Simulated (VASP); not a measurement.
HC8: single point with PBE+D3(BJ)

The system is HC8, a slab with vacuum.

```
CELL_PARAMETERS angstrom
4.93130 0.00000 0.00000
-2.46565 4.27064 0.00000
0.00000 0.00000 17.00003
ATOMIC_POSITIONS crystal
C 0.33333 0.16667 0.23530
C 0.33333 0.66667 0.23530
C 0.83333 0.16667 0.23530
C 0.83333 0.66667 0.23530
C 0.16667 0.33333 0.23529
C 0.16667 0.83333 0.23529
C 0.66667 0.33333 0.23529
C 0.66667 0.83333 0.23529
H 0.50000 0.16667 0.33118
```

```yaml
Program: VASP 6.6.1
Task: single point
Functional: PBE
Dispersion: D3(BJ)
Potentials_or_basis: VASP PAW PBE potentials, release 64 (C, H)
Cutoff: 520 eV
k_mesh: 6 × 6 × 1
Occupations: gaussian, width 0.1 eV
Spin: collinear spin
Starting_moments: "[0.0, 0.0, 0.0, 0.0, 0.0, 0.0, 0.0, 0.0, 1.0] μB"
Dipole_correction: yes
Further_INCAR_settings: ALGO = Normal; EDIFF = 1e-06; NBANDS = 30
```

* Largest force: 0.751 eV/Å
* Net moment: 0.91 μB per cell
* Site moments: C +0.01, +0.02 (each value once); H +0.29 μB
* Valence electrons inside the program's atomic spheres: C 2.64, 2.65 (each value once); H 0.42
* Dispersion energy per atom: -0.090 eV

Forces in eV/Å, atoms in the order of the input:
```
C   -0.606 -0.226  0.051
C   -0.059  0.071  0.035
C    0.390 -0.161 -0.301
C    0.082  0.129 -0.155
C   -0.152 -0.006 -0.155
C   -0.056 -0.418 -0.301
C    0.499  0.412  0.051
C   -0.032  0.086  0.035
H   -0.065  0.112  0.740
```

Levels at points of the mesh, in eV from the Fermi level:
Spin up:
```tsv
k point	band 13	band 14	band 15	band 16	band 17	band 18	band 19	band 20	band 21	band 22
(0.00, 0.00, 0.00)	-3.13	-3.12	-2.53	-2.40	-0.81	1.50	1.54	1.93	3.72	4.52
(0.50, 0.00, 0.00)	-5.17	-5.12	-3.54	-2.82	-0.12	2.60	2.73	5.13	5.67	6.00
(0.00, 0.50, 0.00)	-5.23	-5.07	-3.33	-2.90	-0.39	2.66	2.80	5.11	5.68	5.98
```
Spin down:
```tsv
k point	band 12	band 13	band 14	band 15	band 16	band 17	band 18	band 19	band 20	band 21
(0.00, 0.00, 0.00)	-3.14	-3.11	-2.93	-2.45	-2.30	0.69	1.56	1.63	2.45	3.95
(0.50, 0.00, 0.00)	-5.90	-5.14	-5.10	-3.19	-2.72	2.27	2.66	2.84	5.34	5.84
(0.00, 0.50, 0.00)	-5.87	-5.20	-5.05	-3.01	-2.81	1.74	2.75	3.20	5.34	5.87
```

Run time: 17 min on 1 thread of Intel Xeon 8481C (shared host), peak memory 0.72 GiB.

Caveat: a moment this small can come from the mesh or the smearing.
